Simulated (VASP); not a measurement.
# ZnSe (Stilleite) in VASP: notebook

Runs on ZnSe (Stilleite). Level: PBEsol. Tasks: single point.

Program: VASP 6.6.1. These are calculated values, not measurements. Logs are shortened: lines on timing, memory, paths and dates and some standing lists are left out, and cuts for length are marked.

### 1 The cell of the first run

The cell holds a slab with vacuum, 4 atoms: a = 4.008 Å, b = 4.008 Å, c = 8.851 Å, α = 63.08°, β = 63.08°, γ = 60.00°.

### 2 Single point, PBEsol

Contents of INCAR:

```
PREC     = Accurate       # precision mode
ENCUT    = 400            # plane-wave cutoff, eV
EDIFF    = 1E-6           # SCF threshold, eV
ISMEAR   = -1             # smearing method
SIGMA    = 0.1            # smearing width, eV
LREAL    = False          # projectors in reciprocal space
LASPH    = True           # aspherical terms in the spheres
NELM     = 120            # most SCF steps
ALGO     = Normal         # electronic algorithm
ISIF     = 2              # what is computed and relaxed
LWAVE    = False          # write WAVECAR
LCHARG   = False          # write CHGCAR
GGA      = PS             # functional
NBANDS   = 26             # bands
GGA_COMPAT= False        
NELMDL   = -8
```

Contents of KPOINTS:

```
Automatic mesh
0
Gamma
  4 4 4
```

Contents of POSCAR:

```
ZnSe
1.0
    0.0000000000      2.8338000000      2.8338000000
    2.8338000000      0.0000000000      2.8338000000
    6.2449502692      6.2449502692     -0.5773502692
Zn Se
2 2
Direct
    0.0000000000      0.0000000000      0.0000000000
    0.0441829944      0.0441829944      0.4337255084
    0.2610457486      0.2610457486      0.1084313771
    0.3052287430      0.3052287430      0.5421568855
```

Potentials or basis: VASP PAW PBE potentials, release 64 (Zn, Se).

Command:

```bash
$ cat potpaw_PBE.64/Zn/POTCAR potpaw_PBE.64/Se/POTCAR > POTCAR
$ mpirun -np 1 vasp_std > vasp.out
```

OUTCAR:

```text
PREC = Accurate
   ENCUT = 400
   EDIFF = 1E-6
   ISMEAR = -1
   LREAL = False
   LASPH = True
   NELM = 120
   ISIF = 2
   GGA = PS
   NELMDL = -8

 ion  position               nearest neighbor table
   1  0.000  0.000  0.000-   3 2.45   3 2.45   3 2.45
   2  0.044  0.044  0.434-   3 2.45   4 2.45   4 2.45   4 2.45
   3  0.261  0.261  0.108-   2 2.45   1 2.45   1 2.45   1 2.45
   4  0.305  0.305  0.542-   2 2.45   2 2.45   2 2.45

  LATTYP: Found a trigonal (rhomboedric) cell.
 ALAT       =     7.8912163944
 COS(alpha) =     0.8710413476

  Lattice vectors:

 A1 = (   6.2449502692,   3.4111502692,  -3.4111502692)
 A2 = (   3.4111502692,   3.4111502692,  -6.2449502692)
 A3 = (   3.4111502692,   6.2449502692,  -3.4111502692)

Analysis of symmetry for initial positions (statically):
=====================================================================
 Subroutine PRICEL returns:
 Original cell was already a primitive cell.

 Routine SETGRP: Setting up the symmetry group for a
 trigonal (rhombohedral) supercell.

 Subroutine GETGRP returns: Found  6 space group operations
 (whereof  6 operations were pure point group operations)
 out of a pool of 12 trial point group operations.

The static configuration has the point symmetry C_3v.

Analysis of symmetry for dynamics (positions and initial velocities):
=====================================================================
 Subroutine PRICEL returns:
 Original cell was already a primitive cell.

 Routine SETGRP: Setting up the symmetry group for a
 trigonal (rhombohedral) supercell.

 Subroutine GETGRP returns: Found  6 space group operations
 (whereof  6 operations were pure point group operations)
 out of a pool of 12 trial point group operations.

The dynamic configuration has the point symmetry C_3v.

 Subroutine INISYM returns: Found  6 space group operations
 (whereof  6 operations are pure point group operations),
 and found     1 'primitive' translations

----------------------------------------------------------------------------------------

                                     Primitive cell

  volume of cell :     104.9355

  direct lattice vectors                    reciprocal lattice vectors
     0.000000000  2.833800000  2.833800000    -0.168645812  0.184237242  0.168645812
     2.833800000  0.000000000  2.833800000     0.184237242 -0.168645812  0.168645812
     6.244950269  6.244950269 -0.577350269     0.076527191  0.076527191 -0.076527191

  length of vectors
     4.007598393  4.007598393  8.850544676     0.301373823  0.301373823  0.132548983

  position of ions in fractional coordinates (direct lattice)
     0.000000000  0.000000000  0.000000000
     0.044182994  0.044182994  0.433725508
     0.261045749  0.261045749  0.108431377
     0.305228743  0.305228743  0.542156885

  ion indices of the primitive-cell ions
   primitive index   ion index
                 1           1
                 2           2
                 3           3
                 4           4

----------------------------------------------------------------------------------------

 KPOINTS: Automatic mesh

Automatic generation of k-mesh.
 Grid dimensions read from file:
 generate k-points for:    4    4    4

 Generating k-lattice:

  Cartesian coordinates                     Fractional coordinates (reciprocal lattice)
    -0.042161453  0.046059311  0.042161453     0.250000000  0.000000000 -0.000000000
     0.046059311 -0.042161453  0.042161453     0.000000000  0.250000000 -0.000000000
     0.019131798  0.019131798 -0.019131798     0.000000000  0.000000000  0.250000000

  Length of vectors
     0.075343456  0.075343456  0.033137246

  Shift w.r.t. Gamma in fractional coordinates (k-lattice)
     0.000000000  0.000000000  0.000000000

 Subroutine IBZKPT returns following result:
 ===========================================

 Found     13 irreducible k-points:

 Following reciprocal coordinates:
            Coordinates               Weight
  0.000000  0.000000  0.000000      1.000000
  0.250000  0.000000 -0.000000      6.000000
  0.500000  0.000000 -0.000000      3.000000
  0.250000  0.250000  0.000000      6.000000
  0.500000  0.250000  0.000000      6.000000
 -0.250000  0.250000  0.000000      6.000000
  0.000000  0.000000  0.250000      2.000000
  0.250000  0.000000  0.250000      6.000000
  0.500000  0.000000  0.250000      6.000000
 -0.250000  0.000000  0.250000      6.000000
  0.500000  0.250000  0.250000     12.000000
  0.000000  0.000000  0.500000      1.000000
  0.500000  0.000000  0.500000      3.000000
   k-points           NKPTS =     13   k-points in BZ     NKDIM =     13   number of bands    NBANDS=     26
   number of dos      NEDOS =    301   number of ions     NIONS =      4
   total plane-waves  NPLWV =  47040
   dimension x,y,z NGX =    28 NGY =   28 NGZ =   60
   dimension x,y,z NGXF=    56 NGYF=   56 NGZF=  120
   ions per type =               2   2
   NGX,Y,Z   is equivalent  to a cutoff of  11.62, 11.62, 11.27 a.u.
   NGXF,Y,Z  is equivalent  to a cutoff of  23.23, 23.23, 22.54 a.u.
 SYSTEM =  unknown system
   PREC   = accura    normal or accurate (medium, high low for compatibility)
   ISTART =      0    job   : 0-new  1-cont  2-samecut
   ICHARG =      2    charge: 1-file 2-atom 10-const
   ISPIN  =      1    spin polarized calculation?
   LNONCOLLINEAR =      F non collinear calculations
   LSORBIT =      F    spin-orbit coupling
   LASPH  =      T    aspherical Exc in radial PAW
   ENCUT  =  400.0 eV  29.40 Ry    5.42 a.u.   6.54  6.54 14.43*2*pi/ulx,y,z
   NELM   =    120;   NELMIN=  2; NELMDL= -8     # of ELM steps
   EDIFF  = 0.1E-05   stopping-criterion for ELM
   LREAL  =      F    real-space projection
   EDIFFG = 0.1E-04   stopping-criterion for IOM
   NSW    =      0    number of steps for IOM
   IBRION =     -1    ionic relax: 0-MD 1-quasi-New 2-CG
   NFREE  =      0    steps in history (QN), initial steepest desc. (CG)
   ISIF   =      2    stress and relaxation
   ISYM   =      2    0-nonsym 1-usesym 2-fastsym
   POTIM  = 0.5000    time-step for ionic-motion
   TEBEG  =    0.0;   TEEND  =   0.0 temperature during run
   PSTRESS=    0.0 pullay stress
   NELECT =      36.0000    total number of electrons
   NUPDOWN=      -1.0000    fix difference up-down
   EMIN   =  10.00;   EMAX   =-10.00  energy-range for DOS
   EFERMI =   0.00;   METHOD = LEGACY
   ISMEAR =    -1;   SIGMA  =   0.10  broadening in eV -4-tet -1-fermi 0-gaus
   EFERMI_NEDOS =   21; number of points for ismear=-14 and -15
   IALGO  =     38    algorithm
   IMIX   =      4    mixing-type and parameters
     AMIX     =   0.40;   BMIX     =  1.00
     AMIX_MAG =   1.60;   BMIX_MAG =  1.00
  volume/ion in A,a.u.               =      26.23       177.03
  Fermi-wavevector in a.u.,A,eV,Ry     =   1.146044  2.165710 17.870135  1.313418
  Thomas-Fermi vector in A             =   2.282730
   LORBIT       =      0    0 simple, 1 ext, 2 COOP (PROOUT), +10 PAW based schemes
   GGA     = PS    functional components
   LHFCALC =     F    Hartree Fock is set to
   AEXX    =    0.0000 exact exchange contribution
   IVDW    =     0    specifies the selected vdW correction
   LEPSILON=     F    determine dielectric tensor
   LRPA    =     F    only Hartree local field effects (RPA)
 non-spin polarized calculation
  energy-cutoff  :      400.00
  volume of cell :      104.94
 maximum number of plane-waves:      1939
 NGX is ok and might be reduce to    28
   NGX = 13   NGY = 13   NGZ = 29

 number of electron      36.0000020 magnetization

 Free energy of the ion-electron system (eV)
  ---------------------------------------------------
  ext. energy  EPLUGINS =         0.00000000
  ---------------------------------------------------
  free energy    TOTEN  =       -12.65821031 eV

  energy without entropy =      -12.65271851  energy(sigma->0) =      -12.65546441

 E-fermi :   1.1954     XC(G=0):  -8.8040

 val. band max:        0.8739140200   @ k =   0.0000   0.0000   0.0000
 cond. band min:       1.2981931533   @ k =   0.0000   0.0000   0.0000
 fundamental gap:      0.4242791334
 Fermi energy:         1.1954389284

 k-point     1 :       0.0000    0.0000    0.0000
  band No.  band energies     occupation
      1     -12.7848      2.00000
      2     -11.4386      2.00000
      3      -6.3804      2.00000
      4      -6.3804      2.00000
      5      -6.2227      2.00000
      6      -6.0694      2.00000
[... 18 lines left out ...]
     25       7.2357      0.00000
     26       8.4395      0.00000

 k-point     2 :       0.2500    0.0000   -0.0000
  band No.  band energies     occupation
      1     -12.5125      2.00000
      2     -11.1884      2.00000
      3      -6.3461      2.00000
      4      -6.3179      2.00000
      5      -6.1772      2.00000
      6      -6.0688      2.00000
[... 18 lines left out ...]
     25       7.9985      0.00000
     26       8.7960      0.00000

 k-point     3 :       0.5000    0.0000   -0.0000
  band No.  band energies     occupation
      1     -12.2056      2.00000
      2     -10.8997      2.00000
      3      -6.2874      2.00000
      4      -6.2648      2.00000
      5      -6.0782      2.00000
      6      -6.0360      2.00000
[... 18 lines left out ...]
     25       9.5456      0.00000
     26      10.5283      0.00000

 k-point     4 :       0.2500    0.2500    0.0000
  band No.  band energies     occupation
      1     -12.5072      2.00000
      2     -11.1986      2.00000
      3      -6.3471      2.00000
      4      -6.3175      2.00000
      5      -6.1783      2.00000
      6      -6.0689      2.00000
[... 18 lines left out ...]
     25       8.1662      0.00000
     26       8.6605      0.00000
[... 177 lines left out ...]
      1     -12.2096      2.00000
      2     -10.9054      2.00000
      3      -6.2888      2.00000
      4      -6.1905      2.00000
      5      -6.1511      2.00000
      6      -6.0558      2.00000
[... 18 lines left out ...]
     25       7.9629      0.00000
     26       8.5861      0.00000

 k-point    12 :       0.0000    0.0000    0.5000
  band No.  band energies     occupation
      1     -12.7700      2.00000
      2     -11.4674      2.00000
      3      -6.3800      2.00000
      4      -6.3800      2.00000
      5      -6.2325      2.00000
      6      -6.0690      2.00000
[... 18 lines left out ...]
     25       7.3134      0.00000
     26       7.6966      0.00000

 k-point    13 :       0.5000    0.0000    0.5000
  band No.  band energies     occupation
      1     -12.2045      2.00000
      2     -10.9040      2.00000
      3      -6.2862      2.00000
      4      -6.2642      2.00000
      5      -6.0763      2.00000
      6      -6.0359      2.00000
[... 18 lines left out ...]
     25       8.1179      0.00000
     26       9.4340      0.00000

------------------------ aborting loop because EDIFF is reached ----------------------------------------

  FORCE on cell =-STRESS in cart. coord.  units (eV):
  Direction    XX          YY          ZZ          XY          YZ          ZX
  --------------------------------------------------------------------------------------
  -------------------------------------------------------------------------------------
  Total       -1.8259483     -1.8259483     -1.8259483     -0.4575162      0.4575162      0.4575162
  in kB      -27.8789516    -27.8789516    -27.8789516     -6.9854507      6.9854507      6.9854507
  external PRESSURE =     -27.8789516 kB  Pullay stress =       0.0000000 kB

 VOLUME and BASIS-vectors are now :
 -----------------------------------------------------------------------------
  energy-cutoff  :      400.00
  volume of cell :      104.94
      direct lattice vectors                 reciprocal lattice vectors
     0.000000000  2.833800000  2.833800000    -0.168645812  0.184237242  0.168645812
     2.833800000  0.000000000  2.833800000     0.184237242 -0.168645812  0.168645812
     6.244950269  6.244950269 -0.577350269     0.076527191  0.076527191 -0.076527191

 POSITION                                       TOTAL-FORCE (eV/Angst)
 -----------------------------------------------------------------------------------
      0.00000      0.00000      0.00000         0.021742      0.021742     -0.021742
      2.83380      2.83380      0.00000         0.395982      0.395982     -0.395982
      1.41690      1.41690      1.41690        -0.607713     -0.607713      0.607713
      4.25070      4.25070      1.41690         0.189989      0.189989     -0.189989
 -----------------------------------------------------------------------------------
    total drift:                               -0.000401     -0.000401      0.000393

  FREE ENERGIE OF THE ION-ELECTRON SYSTEM (eV)
  ---------------------------------------------------
  free  energy   TOTEN  =       -12.6582103125 eV

  energy  without entropy=      -12.6527185117  energy(sigma->0) =      -12.65546441
```

Run time: 48 s. Hardware: 1 thread of AMD EPYC 7R13, shared host; peak memory 0.17 GiB.

Results:

```
Free energy            : -12.6582 eV
Largest force          : 1.053 eV/Å
Band gap on the k mesh : 0.42 eV, direct
```

Forces in eV/Å, atoms in the order of the input:
```
Zn   0.022  0.022 -0.022
Zn   0.396  0.396 -0.396
Se  -0.608 -0.608  0.608
Se   0.190  0.190 -0.190
```

Levels at points of the mesh, in eV from the valence-band top:
```csv
k point,band 15,band 16,band 17,band 18,band 19,band 20,band 21,band 22
"(0.00, 0.00, 0.00)",-1.22,-0.82,0.00,0.00,0.42,2.31,4.18,5.51
"(0.50, 0.00, 0.00)",-2.52,-2.40,-1.09,-0.88,1.33,2.64,3.36,5.14
"(0.00, 0.00, 0.50)",-1.20,-1.20,-0.04,-0.04,1.59,2.63,3.86,5.62
"(0.50, 0.00, 0.50)",-2.66,-2.35,-1.56,-1.17,2.40,3.21,3.73,4.92
```

Caveat: the k points lie up to 0.47 Å⁻¹ apart; the PAW data sets were made with another functional, which shifts forces and pressure a little.

### 3 Single point, PBEsol

This run uses another cell than the first one, of 29.71 Å³/atom, 1.133 times its volume.

Contents of INCAR:

```
  ALGO = Normal
  EDIFF = 1E-6
  ENCUT = 400
  GGA = PS
  GGA_COMPAT = F
  ISIF = 2
  ISMEAR = -1
  LASPH = T
  LCHARG = F
  LREAL = F
  LWAVE = F
  NBANDS = 26
  NELM = 120
  NELMDL = -8
  PREC = Accurate
  SIGMA = 0.1
```

Contents of KPOINTS:

```
k-points
0
Gamma
  4 4 4
```

Contents of POSCAR:

```
ZnSe
1.0
    0.0000000000      2.8338000000      2.8338000000
    2.8338000000      0.0000000000      2.8338000000
    6.8223005384      6.8223005384     -1.1547005384
Zn Se
2 2
Direct
    0.0000000000      0.0000000000      0.0000000000
    0.0780239885      0.0780239885      0.3829640173
    0.2695059971      0.2695059971      0.0957410043
    0.3475299856      0.3475299856      0.4787050216
```

Potentials or basis: VASP PAW PBE potentials, release 64 (Zn, Se).

Command:

```bash
$ cat potpaw_PBE.64/Zn/POTCAR potpaw_PBE.64/Se/POTCAR > POTCAR
$ mpirun -np 1 vasp_std > vasp.out
```

It took 54 s on 1 thread of AMD EPYC 7R13, shared host; peak memory 0.18 GiB.

Results (log left out):

| Quantity | Value |
| --- | --- |
| Free energy | -12.2496 eV |
| Largest force | 1.404 eV/Å |
| Band gap on the k mesh | 0.28 eV, direct |

Forces on the atoms (eV/Å):
```
Zn   0.428  0.428 -0.428
Zn   0.553  0.553 -0.553
Se  -0.810 -0.810  0.810
Se  -0.171 -0.171  0.171
```

Levels at points of the mesh, in eV from the valence-band top:
| k point | band 15 | band 16 | band 17 | band 18 | band 19 | band 20 | band 21 | band 22 |
| --- | --- | --- | --- | --- | --- | --- | --- | --- |
| (0.00, 0.00, 0.00) | -1.70 | -1.48 | 0.00 | 0.00 | 0.28 | 2.05 | 3.40 | 5.05 |
| (0.50, 0.00, 0.00) | -2.85 | -2.85 | -1.14 | -0.98 | 0.92 | 2.36 | 3.35 | 4.63 |
| (0.00, 0.00, 0.50) | -1.70 | -1.70 | 0.00 | 0.00 | 0.87 | 2.45 | 2.80 | 5.07 |
| (0.50, 0.00, 0.50) | -2.89 | -2.85 | -1.22 | -1.15 | 1.38 | 2.53 | 3.58 | 4.53 |

Caveat: the k points lie up to 0.47 Å⁻¹ apart; the PAW data sets were made with another functional, which shifts forces and pressure a little.

(Continued in part 2 of 2.)
